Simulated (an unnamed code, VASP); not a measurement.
# Hf5S3 in VASP and in the unnamed code

```
CELL_PARAMETERS angstrom
3.19475 0.00000 0.00000
0.00000 3.19475 0.00000
0.00000 0.00000 14.23293
ATOMIC_POSITIONS crystal
Hf 0.00000 0.00000 0.84154
Hf 0.00000 0.00000 0.15846
Hf 0.00000 0.00000 0.38721
Hf 0.00000 0.00000 0.61279
Hf 0.50000 0.50000 0.00000
S 0.50000 0.50000 0.27877
S 0.50000 0.50000 0.50000
S 0.50000 0.50000 0.72123
```

Change from the starting cell: species swapped into the Zn5Pd3 type (P4/mmm, No. 123).

Alike in both runs: functional PBE; k mesh 5 × 5 × 2; occupations gaussian, width 0.2 eV; no spin polarisation.

The unnamed code relaxed the structure, and its values are those at the end. VASP's run is a single point on that final structure, the one shown.

|  | VASP | unnamed code |
| --- | --- | --- |
| version | VASP 6.6.1 | unnamed code |
| potentials or method | VASP PAW PBE potentials, release 64 (Hf_pv, S) | scalar-relativistic, plane waves, PAW |
| plane-wave cutoff (eV) | 520 | 420 |
| valence electrons in the cell | 68 | 148 |

```tsv
	VASP	unnamed code	unnamed code less VASP
gap on the k mesh at the Fermi level (eV)	none	none	-
pressure (GPa)	-0.8	0.0	+0.78
rms of the force components (eV/Å)	0.015	0.017	+0.0013
```

A gap of «none» marks a metal or a gap that the smearing closes. VASP's potentials hold 68 valence electrons a cell and the unnamed code's 148, so a difference there can come from the potentials and not from the codes.

The k mesh is coarse, so the values compare programs but aren't converged. Neither program's run includes spin-orbit coupling.

How long it took:

- unnamed code: 170 s of wall time on 1 thread of an Intel Xeon at 2.5 GHz (Skylake/Cascade Lake), started by `dft run input.yaml --threads 1 --pin off --max-ram 2560MiB --backend cpu --events-out ev --progress --plain --runs-dir out`.

Each run was timed once on a shared host, so it is rough. The unnamed code's time covers its whole relaxation, of 7 steps. The unnamed code was a development build.
